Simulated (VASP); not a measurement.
# H in VASP: single point with PBE

Aim: the single point of H with PBE.

Program: VASP 6.6.1. These are calculated values, not measurements. Logs are shortened: lines on timing, memory, paths and dates and some standing lists are left out, and cuts for length are marked.

## (1) The cell of the first run

The cell holds a sublattice, 2 atoms: a = 3.665 Å, b = 3.665 Å, c = 10.230 Å, α = 90.00°, β = 90.00°, γ = 120.00°.

## (2) Single point, PBE, collinear spin

INCAR

```
ALGO     = Normal         # electronic algorithm
EDIFF    = 1E-6           # SCF threshold, eV
ENCUT    = 400            # plane-wave cutoff, eV
GGA      = PE             # functional
GGA_COMPAT= F            
ISIF     = 2              # what is computed and relaxed
ISMEAR   = 0              # smearing method
ISPIN    = 2              # spin polarisation
LASPH    = T              # aspherical terms in the spheres
LCHARG   = F              # write CHGCAR
LORBIT   = 11             # projections on sites
LREAL    = F              # projectors in reciprocal space
LWAVE    = F              # write WAVECAR
MAGMOM   = 1 1            # initial moments
NBANDS   = 12             # bands
NELM     = 200            # most SCF steps
PREC     = Accurate       # precision mode
SIGMA    = 0.1            # smearing width, eV
```

KPOINTS

```
k-points
0
Gamma
  9 9 4
```

POSCAR

```
H
1.0
    3.6648000000      0.0000000000      0.0000000000
   -1.8324000000      3.1738098998      0.0000000000
    0.0000000000      0.0000000000     10.2305000000
H
2
Direct
    0.0000000000      0.0000000000      0.1800000000
    0.0000000000      0.0000000000      0.6800000000
```

Potentials or basis: VASP PAW PBE potentials, release 64 (H).

Command:

```bash
cat potpaw_PBE.64/H/POTCAR > POTCAR
mpirun -np 1 vasp_std > vasp.out
```

OUTCAR:

```text
EDIFF = 1E-6
   ENCUT = 400
   GGA = PE
   ISIF = 2
   ISMEAR = 0
   ISPIN = 2
   LASPH = T
   LORBIT = 11
   LREAL = F
   NELM = 200
   PREC = Accurate

 ion  position               nearest neighbor table
   1  0.000  0.000  0.180-
   2  0.000  0.000  0.680-

  LATTYP: Found a hexagonal cell.
 ALAT       =     3.6648000000
 C/A-ratio  =     2.7915575202

  Lattice vectors:

 A1 = (   3.6648000000,   0.0000000000,   0.0000000000)
 A2 = (  -1.8324000000,   3.1738098998,   0.0000000000)
 A3 = (   0.0000000000,   0.0000000000,  10.2305000000)

Analysis of symmetry for initial positions (statically):
=====================================================================
 Subroutine PRICEL returns following result:

  LATTYP: Found a hexagonal cell.
 ALAT       =     3.6648000000
 C/A-ratio  =     1.3957787601

  Lattice vectors:

 A1 = (   3.6648000000,   0.0000000000,   0.0000000000)
 A2 = (  -1.8324000000,   3.1738098998,   0.0000000000)
 A3 = (   0.0000000000,   0.0000000000,   5.1152500000)

   2 primitive cells build up your supercell.

 Routine SETGRP: Setting up the symmetry group for a
 hexagonal supercell.

 Subroutine GETGRP returns: Found 24 space group operations
 (whereof 12 operations were pure point group operations)
 out of a pool of 24 trial point group operations.

The static configuration has the point symmetry C_6v.
 The point group associated with its full space group is D_6h.

Analysis of symmetry for dynamics (positions and initial velocities):
=====================================================================
 Subroutine PRICEL returns following result:

  LATTYP: Found a hexagonal cell.
 ALAT       =     3.6648000000
 C/A-ratio  =     1.3957787601

  Lattice vectors:

 A1 = (   3.6648000000,   0.0000000000,   0.0000000000)
 A2 = (  -1.8324000000,   3.1738098998,   0.0000000000)
 A3 = (   0.0000000000,   0.0000000000,   5.1152500000)

   2 primitive cells build up your supercell.

 Routine SETGRP: Setting up the symmetry group for a
 hexagonal supercell.

 Subroutine GETGRP returns: Found 24 space group operations
 (whereof 12 operations were pure point group operations)
 out of a pool of 24 trial point group operations.

The dynamic configuration has the point symmetry C_6v.
 The point group associated with its full space group is D_6h.

Analysis of structural, dynamic, and magnetic symmetry:
=====================================================================
 Subroutine PRICEL returns following result:

  LATTYP: Found a hexagonal cell.
 ALAT       =     3.6648000000
 C/A-ratio  =     1.3957787601

  Lattice vectors:

 A1 = (   3.6648000000,   0.0000000000,   0.0000000000)
 A2 = (  -1.8324000000,   3.1738098998,   0.0000000000)
 A3 = (   0.0000000000,   0.0000000000,   5.1152500000)

   2 primitive cells build up your supercell.

 Routine SETGRP: Setting up the symmetry group for a
 hexagonal supercell.

 Subroutine GETGRP returns: Found 24 space group operations
 (whereof 12 operations were pure point group operations)
 out of a pool of 24 trial point group operations.

The overall configuration has the point symmetry C_6v.
 The point group associated with its full space group is D_6h.

 Subroutine INISYM returns: Found 24 space group operations
 (whereof 12 operations are pure point group operations),
 and found     2 'primitive' translations

----------------------------------------------------------------------------------------

                                     Primitive cell

  volume of cell :      59.4974

  direct lattice vectors                    reciprocal lattice vectors
     3.664800000  0.000000000  0.000000000     0.272866186  0.157539366  0.000000000
    -1.832400000  3.173809900  0.000000000     0.000000000  0.315078732  0.000000000
     0.000000000  0.000000000  5.115250000     0.000000000  0.000000000  0.195493866

  length of vectors
     3.664800000  3.664800000  5.115250000     0.315078732  0.315078732  0.195493866

  position of ions in fractional coordinates (direct lattice)
     0.000000000  0.000000000  0.360000000

  ion indices of the primitive-cell ions
   primitive index   ion index
                 1           1

----------------------------------------------------------------------------------------

 KPOINTS: k-points

Automatic generation of k-mesh.
 Grid dimensions read from file:
 generate k-points for:    9    9    4

 Generating k-lattice:

  Cartesian coordinates                     Fractional coordinates (reciprocal lattice)
     0.030318465  0.017504374  0.000000000     0.111111111 -0.000000000  0.000000000
     0.000000000  0.035008748  0.000000000     0.000000000  0.111111111  0.000000000
     0.000000000  0.000000000  0.024436733     0.000000000  0.000000000  0.250000000

  Length of vectors
     0.035008748  0.035008748  0.024436733

  Shift w.r.t. Gamma in fractional coordinates (k-lattice)
     0.000000000  0.000000000  0.000000000

 Subroutine IBZKPT returns following result:
 ===========================================

 Found     36 irreducible k-points:

 Following reciprocal coordinates:
            Coordinates               Weight
  0.000000  0.000000  0.000000      1.000000
  0.111111  0.000000  0.000000      6.000000
  0.222222  0.000000  0.000000      6.000000
  0.333333  0.000000  0.000000      6.000000
  0.444444  0.000000  0.000000      6.000000
  0.111111  0.111111  0.000000      6.000000
[... 16 lines left out ...]
  0.333333  0.222222  0.250000     24.000000
  0.333333  0.333333  0.250000      4.000000
 [... further k-points ...]
   k-points           NKPTS =     36   k-points in BZ     NKDIM =     36   number of bands    NBANDS=     12
   number of dos      NEDOS =    301   number of ions     NIONS =      2
   total plane-waves  NPLWV =  40320
   dimension x,y,z NGX =    24 NGY =   24 NGZ =   70
   dimension x,y,z NGXF=    48 NGYF=   48 NGZF=  140
   ions per type =               2
   NGX,Y,Z   is equivalent  to a cutoff of  10.89, 10.89, 11.38 a.u.
   NGXF,Y,Z  is equivalent  to a cutoff of  21.77, 21.77, 22.75 a.u.
 SYSTEM =  unknown system
   PREC   = accura    normal or accurate (medium, high low for compatibility)
   ISTART =      0    job   : 0-new  1-cont  2-samecut
   ICHARG =      2    charge: 1-file 2-atom 10-const
   ISPIN  =      2    spin polarized calculation?
   LNONCOLLINEAR =      F non collinear calculations
   LSORBIT =      F    spin-orbit coupling
   LASPH  =      T    aspherical Exc in radial PAW
   ENCUT  =  400.0 eV  29.40 Ry    5.42 a.u.   5.98  5.98 16.68*2*pi/ulx,y,z
   NELM   =    200;   NELMIN=  2; NELMDL= -5     # of ELM steps
   EDIFF  = 0.1E-05   stopping-criterion for ELM
   LREAL  =      F    real-space projection
   EDIFFG = 0.1E-04   stopping-criterion for IOM
   NSW    =      0    number of steps for IOM
   IBRION =     -1    ionic relax: 0-MD 1-quasi-New 2-CG
   NFREE  =      0    steps in history (QN), initial steepest desc. (CG)
   ISIF   =      2    stress and relaxation
   ISYM   =      2    0-nonsym 1-usesym 2-fastsym
   POTIM  = 0.5000    time-step for ionic-motion
   TEBEG  =    0.0;   TEEND  =   0.0 temperature during run
   PSTRESS=    0.0 pullay stress
   NELECT =       2.0000    total number of electrons
   NUPDOWN=      -1.0000    fix difference up-down
   EMIN   =  10.00;   EMAX   =-10.00  energy-range for DOS
   EFERMI =   0.00;   METHOD = LEGACY
   ISMEAR =     0;   SIGMA  =   0.10  broadening in eV -4-tet -1-fermi 0-gaus
   EFERMI_NEDOS =   21; number of points for ismear=-14 and -15
   IALGO  =     38    algorithm
   IMIX   =      4    mixing-type and parameters
     AMIX     =   0.40;   BMIX     =  1.00
     AMIX_MAG =   1.60;   BMIX_MAG =  1.00
  volume/ion in A,a.u.               =      59.50       401.51
  Fermi-wavevector in a.u.,A,eV,Ry     =   0.419349  0.792454  2.392632  0.175853
  Thomas-Fermi vector in A             =   1.380835
   LORBIT       =     11    0 simple, 1 ext, 2 COOP (PROOUT), +10 PAW based schemes
   GGA     = PE    functional components
   LHFCALC =     F    Hartree Fock is set to
   AEXX    =    0.0000 exact exchange contribution
   IVDW    =     0    specifies the selected vdW correction
   LEPSILON=     F    determine dielectric tensor
   LRPA    =     F    only Hartree local field effects (RPA)
 spin polarized calculation
 Gauss-broadening in eV      SIGMA  =   0.10
  energy-cutoff  :      400.00
  volume of cell :      118.99
 maximum number of plane-waves:      2196
 NGX is ok and might be reduce to    24
   NGX = 11   NGY = 11   NGZ = 33

 number of electron       1.9999998 magnetization       1.9999998

 Free energy of the ion-electron system (eV)
  ---------------------------------------------------
  ext. energy  EPLUGINS =         0.00000000
  ---------------------------------------------------
  free energy    TOTEN  =        -2.22982304 eV

  energy without entropy =       -2.22982304  energy(sigma->0) =       -2.22982304

 E-fermi :  -6.3544     XC(G=0):   0.3239

 val. band max:       -6.8257022032   @ k =   0.3333   0.3333   0.0000
 cond. band min:      -0.6218368598   @ k =   0.0000   0.0000   0.0000
 fundamental gap:      6.2038653434
 Fermi energy:        -6.3544183348

 spin component 1

 k-point     1 :       0.0000    0.0000    0.0000
  band No.  band energies     occupation
      1      -7.7766      1.00000
      2      -7.6964      1.00000
      3      -0.6218      0.00000
      4       0.6166      0.00000
      5       2.5589      0.00000
      6       3.7461      0.00000
      7       6.3717      0.00000
      8       9.4594      0.00000
      9       9.8424      0.00000
     10       9.8424      0.00000
     11      10.1823      0.00000
     12      10.1823      0.00000
[... 331 lines left out ...]
 k-point    24 :       0.3333    0.3333    0.2500
  band No.  band energies     occupation
      1      -6.8523      1.00000
      2      -6.8302      1.00000
      3       2.2223      0.00000
      4       2.2223      0.00000
      5       2.6972      0.00000
      6       2.6972      0.00000
      7       3.7082      0.00000
      8       4.7688      0.00000
      9       5.1117      0.00000
     10       5.1117      0.00000
     11       6.9936      0.00000
     12       6.9943      0.00000

 [... further k-points ...]

 spin component 2

 k-point     1 :       0.0000    0.0000    0.0000
  band No.  band energies     occupation
      1       2.3015      0.00000
      2       2.6669      0.00000
      3       6.0831      0.00000
      4       8.0984      0.00000
      5      10.6235      0.00000
      6      16.0685      0.00000
      7      16.7088      0.00000
      8      16.8190      0.00000
      9      16.9383      0.00000
     10      16.9383      0.00000
     11      17.3634      0.00000
     12      17.3641      0.00000
[... 331 lines left out ...]
 k-point    24 :       0.3333    0.3333    0.2500
  band No.  band energies     occupation
      1       7.0760      0.00000
      2       7.0760      0.00000
      3       7.3990      0.00000
      4       7.3991      0.00000
      5       7.7943      0.00000
      6       7.9333      0.00000
      7      10.6182      0.00000
      8      10.6183      0.00000
      9      12.1133      0.00000
     10      12.1134      0.00000
     11      12.7960      0.00000
     12      13.7084      0.00000

 [... further k-points ...]

------------------------ aborting loop because EDIFF is reached ----------------------------------------

  FORCE on cell =-STRESS in cart. coord.  units (eV):
  Direction    XX          YY          ZZ          XY          YZ          ZX
  --------------------------------------------------------------------------------------
  -------------------------------------------------------------------------------------
  Total       -0.0152820     -0.0152820     -0.0977081      0.0000000     -0.0000000     -0.0000000
  in kB       -0.2057606     -0.2057606     -1.3155679      0.0000000     -0.0000000     -0.0000000
  external PRESSURE =      -0.5756964 kB  Pullay stress =       0.0000000 kB

 VOLUME and BASIS-vectors are now :
 -----------------------------------------------------------------------------
  energy-cutoff  :      400.00
  volume of cell :      118.99
      direct lattice vectors                 reciprocal lattice vectors
     3.664800000  0.000000000  0.000000000     0.272866186  0.157539366  0.000000000
    -1.832400000  3.173809900  0.000000000     0.000000000  0.315078732  0.000000000
     0.000000000  0.000000000 10.230500000     0.000000000  0.000000000  0.097746933

 POSITION                                       TOTAL-FORCE (eV/Angst)
 -----------------------------------------------------------------------------------
      0.00000      0.00000      1.84149         0.000000      0.000000     -0.000000
      0.00000      0.00000      6.95674        -0.000000     -0.000000      0.000000
 -----------------------------------------------------------------------------------
    total drift:                                0.000000      0.000000      0.000003

  FREE ENERGIE OF THE ION-ELECTRON SYSTEM (eV)
  ---------------------------------------------------
  free  energy   TOTEN  =        -2.2298230384 eV

  energy  without entropy=       -2.2298230384  energy(sigma->0) =       -2.22982304

 total charge

# of ion       s       p       d       tot
------------------------------------------
    1        0.382   0.000   0.000   0.382
    2        0.382   0.000   0.000   0.382
--------------------------------------------------
tot          0.764   0.000   0.000   0.764

 magnetization (x)

# of ion       s       p       d       tot
------------------------------------------
    1        0.382   0.000   0.000   0.382
    2        0.382   0.000   0.000   0.382
--------------------------------------------------
tot          0.764   0.000   0.000   0.764
```

Run time: 63 s. Hardware: 1 thread of Intel Xeon Platinum 8259CL at 2.50GHz (Skylake/Cascade Lake), shared host; peak memory 0.23 GiB.

Results:

```
Free energy                                           : -2.2298 eV
Pressure                                              : -0.1 GPa
Band gap on the k mesh                                : 6.20 eV
Net moment                                            : 2.00 μB per cell
Site moments                                          : H +0.38 μB
Valence electrons inside the program's atomic spheres : H 0.38
```

Levels at points of the mesh, in eV from the valence-band top:
Spin up:
```
           k point  band 1  band 2  band 3  band 4  band 5
(0.00, 0.00, 0.00)   -0.95   -0.87    6.20    7.44    9.38
(0.00, 0.00, 0.50)   -0.91   -0.91    6.69    6.69   10.15
```
Spin down:
| k point | band 1 | band 2 | band 3 | band 4 | band 5 |
| --- | --- | --- | --- | --- | --- |
| (0.00, 0.00, 0.00) | 9.13 | 9.49 | 12.91 | 14.92 | 17.45 |
| (0.00, 0.00, 0.50) | 9.29 | 9.29 | 13.70 | 13.70 | 19.54 |
